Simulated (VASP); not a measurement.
A run of VASP 6.6.1 is set up as follows.

The input INCAR:

```
PREC = Accurate ; ENCUT = 520
EDIFF = 1E-7 ; ISMEAR = -1
SIGMA = 0.1 ; LREAL = Auto
LASPH = True ; NELM = 80
ALGO = Normal ; ISIF = 2
LWAVE = False ; LCHARG = False
GGA = PE ; NBANDS = 58
```

File KPOINTS:

```
regular mesh
0
Gamma
  3 2 1
```

POSCAR

```
Li24F
1.0
    6.9800000000      0.0000000000      0.0000000000
    5.2350000000      7.4034080000      0.0000000000
    0.0000000000      0.0000000000     18.4034080000
Li F
24 1
Direct
   -0.2500000338      0.3333333784      0.0543377618
    0.2499999662      0.3333333784      0.0543377618
   -0.2499999662      0.6666666216      0.0543377618
    0.2500000338      0.6666666216      0.0543377618
   -0.2500000000      1.0000000000      0.0543377618
    0.2500000000      1.0000000000      0.0543377618
   -0.0064246137     -0.0004693784      0.1812787610
    0.5081658396     -0.0016451883      0.1814108017
    0.0017404799      0.3328508979      0.1784232573
    0.4980864822      0.3341186924      0.1787092369
    0.0026078926      0.6648656943      0.1804043577
    0.4980305935      0.6673336118      0.1776978481
   -0.2513801222      0.3333223024      0.3041679563
    0.2530382588      0.3311803159      0.3067184621
   -0.2494430609      0.6563139570      0.3055912253
    0.2621509182      0.6595873144      0.3064445455
   -0.2466699448      0.9968699550      0.3181294465
    0.2477286728      1.0025157333      0.3050843083
    0.0140558227     -0.0010442488      0.4476095406
    0.4773283293      0.0130071178      0.4478256962
   -0.0217291308      0.3466338746      0.4287157031
    0.5022233231      0.3447897239      0.4290340680
    0.0020579486      0.6612470905      0.4274515894
    0.4753795632      0.7064387104      0.4436259849
    0.2976852575     -0.0608787196      0.4736414038
```

Potentials or basis: VASP PAW PBE potentials, release 64 (Li_sv, F).

The run is started by

```bash
$ cat potpaw_PBE.64/Li_sv/POTCAR potpaw_PBE.64/F/POTCAR > POTCAR
$ mpirun -np 1 vasp_std > vasp.out
```

(1) Predict the largest force.

Answers

(1) 0.077 eV/Å.

Caveat: the k points lie up to 0.42 Å⁻¹ apart; an odd number of electrons without spin polarisation forces a metal; a magnetic or distorted state may lie lower.

The PBE single point behind this (25 atoms in its input) took 11 min on one MPI rank of AMD EPYC 9R14 (Zen 4). The host was shared with other jobs, which can slow a run.
